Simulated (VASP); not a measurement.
Set up this calculation in VASP 6.6.1, as the native input.

| Quantity | Value |
| --- | --- |
| Task | single point |
| Functional | PBE |
| Potentials or basis | VASP PAW PBE potentials, release 64 (Be, Zn, Te) |
| Cutoff | 520 eV |
| k mesh | 3 × 3 × 3 |
| Occupations | gaussian, width 0.2 eV |
| Spin | no spin polarisation |
| Dipole correction | no |
| Further INCAR settings | ALGO = Normal; EDIFF = 1e-06; NBANDS = 56 |

The structure of BeZn2Te3 lies in POSCAR:

```
BeZn2Te3
1.0
    6.3470804023     -3.6677397186      0.0000000000
    6.3470804023      3.6677397186      0.0000000000
    0.0000000000      0.0000000000      6.9624913530
Be Zn Te
2 4 6
Direct
    0.1597105031      0.8402894969     -0.0017269299
    0.8402894969      0.1597105031      0.4982730701
    0.5057704524      0.1675701565      0.0013347655
    0.8324298435      0.4942295476      0.0013347655
    0.1675701565      0.5057704524      0.5013347655
    0.4942295476      0.8324298435      0.5013347655
    0.8527924260      0.1472075740      0.8551764274
    0.1656465070      0.5205965030      0.8844404858
    0.4794034970      0.8343534930      0.8844404858
    0.1472075740      0.8527924260      0.3551764274
    0.5205965030      0.1656465070      0.3844404858
    0.8343534930      0.4794034970      0.3844404858
```

These files were run (other wordings do the same):

INCAR

```
ALGO = Normal
EDIFF = 1E-6
ENCUT = 520
GGA = PE
ISIF = 2
ISMEAR = 0
LASPH = T
LCHARG = T
LELF = T
LREAL = F
LVHAR = T
LWAVE = F
NBANDS = 56
NELM = 100
PREC = Accurate
SIGMA = 0.2
```

KPOINTS

```
k-points
0
Gamma
  3 3 3
```

Potentials or basis: VASP PAW PBE potentials, release 64 (Be, Zn, Te).

Command:

```sh
$ cat potpaw_PBE.64/Be/POTCAR potpaw_PBE.64/Zn/POTCAR potpaw_PBE.64/Te/POTCAR > POTCAR
$ mpirun -np 1 vasp_std > vasp.out
```

Results of the run:

| Quantity | Value |
| --- | --- |
| Pressure | 0.1 GPa |
| Largest force | 0.012 eV/Å |
| Band gap on the k mesh | 1.74 eV |

Caveat: spin-orbit coupling is left out, which moves the levels of the heavy elements.

Run time: 3.6 min on 1 thread of Intel Xeon 8481C, with other jobs on the host, peak memory 0.48 GiB.
